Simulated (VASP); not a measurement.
# SnTe (Fm-3m) in VASP: further runs, part 2 of 2

VASP 6.6.1.

### 3 Single point, LDA

This run uses another cell than the first one, of 32.22 Å³/atom.

Contents of INCAR:

```
SYSTEM = SnTe
PREC = Accurate
ENCUT = 500
EDIFF = 1E-6
ISMEAR = 0
SIGMA = 0.01
LREAL = .False.
LASPH = .True.
NELM = 120
ALGO = Normal
ISIF = 2
LWAVE = .False.
LCHARG = .False.
GGA = CA
NBANDS = 17
GGA_COMPAT = .False.
```

Contents of KPOINTS:

```
Automatic mesh
0
Gamma
  6 6 6
  0 0 0
```

Contents of POSCAR:

```
SnTe
1.0
    0.0000000000      3.1820485636      3.1820485636
    3.1820485636      0.0000000000      3.1820485636
    3.1820485636      3.1820485636      0.0000000000
Sn Te
1 1
Direct
    0.0000000000      0.0000000000      0.0000000000
    0.5000000000      0.5000000000      0.5000000000
```

Potentials or basis: VASP PAW LDA potentials, release 64 (Sn_d, Te).

Launch:

```bash
> cat potpaw_LDA.64/Sn_d/POTCAR potpaw_LDA.64/Te/POTCAR > POTCAR
> mpirun -np 1 vasp_std > vasp.out
```

OUTCAR:

```text
SYSTEM = SnTe
   PREC = Accurate
   ENCUT = 500
   EDIFF = 1E-6
   ISMEAR = 0
   LREAL = .False.
   LASPH = .True.
   NELM = 120
   ISIF = 2
   GGA = CA

 ion  position               nearest neighbor table
   1  0.000  0.000  0.000-   2 3.18   2 3.18   2 3.18   2 3.18   2 3.18   2 3.18
   2  0.500  0.500  0.500-   1 3.18   1 3.18   1 3.18   1 3.18   1 3.18   1 3.18

  LATTYP: Found a face centered cubic cell.
 ALAT       =     6.3640971272

  Lattice vectors:

 A1 = (   0.0000000000,   3.1820485636,   3.1820485636)
 A2 = (   3.1820485636,   0.0000000000,   3.1820485636)
 A3 = (   3.1820485636,   3.1820485636,   0.0000000000)

Analysis of symmetry for initial positions (statically):
=====================================================================
 Subroutine PRICEL returns:
 Original cell was already a primitive cell.

 Routine SETGRP: Setting up the symmetry group for a
 face centered cubic supercell.

 Subroutine GETGRP returns: Found 48 space group operations
 (whereof 48 operations were pure point group operations)
 out of a pool of 48 trial point group operations.

The static configuration has the point symmetry O_h .

[... 151 lines left out ...]

 E-fermi :   6.3460     XC(G=0):  -9.6142

 val. band max:        6.3286212765   @ k =   0.5000   0.0000   0.0000
 cond. band min:       6.3633969299   @ k =   0.5000   0.0000   0.0000
 fundamental gap:      0.0347756534
 Fermi energy:         6.3460091030

 k-point     1 :       0.0000    0.0000    0.0000
  band No.  band energies     occupation
      1     -15.4268      2.00000
      2     -15.4268      2.00000
      3     -15.4190      2.00000
      4     -15.4190      2.00000
      5     -15.4190      2.00000
      6      -6.2413      2.00000
[... 297 lines left out ...]
      4     -15.4126      2.00000
      5     -15.4092      2.00000
      6      -4.7024      2.00000
[... 9 lines left out ...]
     16      16.3217      0.00000
     17      17.4943      0.00000

------------------------ aborting loop because EDIFF is reached ----------------------------------------

  FORCE on cell =-STRESS in cart. coord.  units (eV):
  Direction    XX          YY          ZZ          XY          YZ          ZX
  --------------------------------------------------------------------------------------
  -------------------------------------------------------------------------------------
  Total       -1.1107686     -1.1107686     -1.1107686     -0.0000000      0.0000000      0.0000000
  in kB      -27.6174635    -27.6174635    -27.6174635     -0.0000000      0.0000000      0.0000000
  external PRESSURE =     -27.6174635 kB  Pullay stress =       0.0000000 kB

 VOLUME and BASIS-vectors are now :
 -----------------------------------------------------------------------------
  energy-cutoff  :      500.00
  volume of cell :       64.44
      direct lattice vectors                 reciprocal lattice vectors
     0.000000000  3.182048564  3.182048564    -0.157131480  0.157131480  0.157131480
     3.182048564  0.000000000  3.182048564     0.157131480 -0.157131480  0.157131480
     3.182048564  3.182048564  0.000000000     0.157131480  0.157131480 -0.157131480

 POSITION                                       TOTAL-FORCE (eV/Angst)
 -----------------------------------------------------------------------------------
      0.00000      0.00000      0.00000        -0.000000     -0.000000     -0.000000
      3.18205      3.18205      3.18205         0.000000      0.000000      0.000000
 -----------------------------------------------------------------------------------
    total drift:                               -0.000000      0.000000      0.000000

  FREE ENERGIE OF THE ION-ELECTRON SYSTEM (eV)
  ---------------------------------------------------
  free  energy   TOTEN  =        -8.8004111881 eV

  energy  without entropy=       -8.8004010249  energy(sigma->0) =       -8.80040611
```

It took 14 s on 1 thread of AMD EPYC 7R13 (Zen 3), shared host; peak memory 0.14 GiB.

Results:

| Quantity | Value |
| --- | --- |
| Free energy | -8.8004 eV |
| Pressure | -2.8 GPa |
| Band gap on the k mesh | 0.03 eV |

Caveat: semilocal functionals underestimate gaps, and a narrow one can read as zero; spin-orbit coupling is left out, which moves the levels of the heavy elements.

### 4 Single point, LDA

This run uses another cell than the first one, of 33.16 Å³/atom.

Contents of INCAR:

```
SYSTEM = SnTe
PREC = Accurate
ENCUT = 500
EDIFF = 1E-6
ISMEAR = 0
SIGMA = 0.01
LREAL = .FALSE.
LASPH = .TRUE.
NELM = 120
ALGO = Normal
ISIF = 2
LWAVE = .FALSE.
LCHARG = .TRUE.
LELF = .TRUE.
LVHAR = .TRUE.
NBANDS = 17
GGA_COMPAT = .FALSE.
```

Contents of KPOINTS:

```
regular mesh
0
G
  6 6 6
  0 0 0
```

Contents of POSCAR:

```
SnTe
1.0
    0.0000000000      3.2126470615      3.2126470615
    3.2126470615      0.0000000000      3.2126470615
    3.2126470615      3.2126470615      0.0000000000
Sn Te
1 1
Direct
    0.0000000000      0.0000000000      0.0000000000
    0.5000000000      0.5000000000      0.5000000000
```

Launch:

```bash
> cat potpaw_LDA.64/Sn_d/POTCAR potpaw_LDA.64/Te/POTCAR > POTCAR
> mpirun -np 1 vasp_std > vasp.out
```

Wall time 17 s (1 thread of AMD EPYC 7R13 (Zen 3), shared host); peak memory 0.15 GiB.

It converged, with:

```yaml
Free_energy: -8.7636 eV
Pressure: -3.6 GPa
Band_gap_on_the_k_mesh: 0.04 eV
```

Levels at points of the mesh, in eV from the valence-band top:
| k point | band 8 | band 9 | band 10 | band 11 | band 12 | band 13 |
| --- | --- | --- | --- | --- | --- | --- |
| (0.00, 0.00, 0.00) | -1.90 | -1.90 | -1.90 | 3.22 | 3.22 | 3.22 |
| (0.50, 0.00, 0.00) | -1.57 | -1.57 | 0.00 | 0.04 | 0.48 | 0.48 |
| (0.50, 0.50, 0.00) | -5.10 | -3.39 | -3.39 | 2.45 | 4.63 | 4.63 |

Caveat: the cell stands under tension; semilocal functionals underestimate gaps, and a narrow one can read as zero; spin-orbit coupling is left out, which moves the levels of the heavy elements.

### 5 Summary

```csv
cell,gap on the mesh (eV),pressure (GPa)
"a = 4.456 Å, angles 60.0°, 2 atoms",0.12,-1.5
"a = 4.500 Å, angles 60.0°, 2 atoms",0.03,-2.8
"a = 4.543 Å, angles 60.0°, 2 atoms",0.04,-3.6
```

Alike in all rows: task single point; level LDA; potentials or basis VASP PAW LDA potentials, release 64 (Sn_d, Te); no spin polarisation; k mesh 6 × 6 × 6; cutoff (eV) 500; smearing gaussian 0.01 eV.

Caveats: semilocal functionals underestimate gaps, and a narrow one can read as zero; spin-orbit coupling is left out, which moves the levels of the heavy elements; the cell stands under tension (at least some runs).

Absolute energies hang on the potentials; compare differences alone.
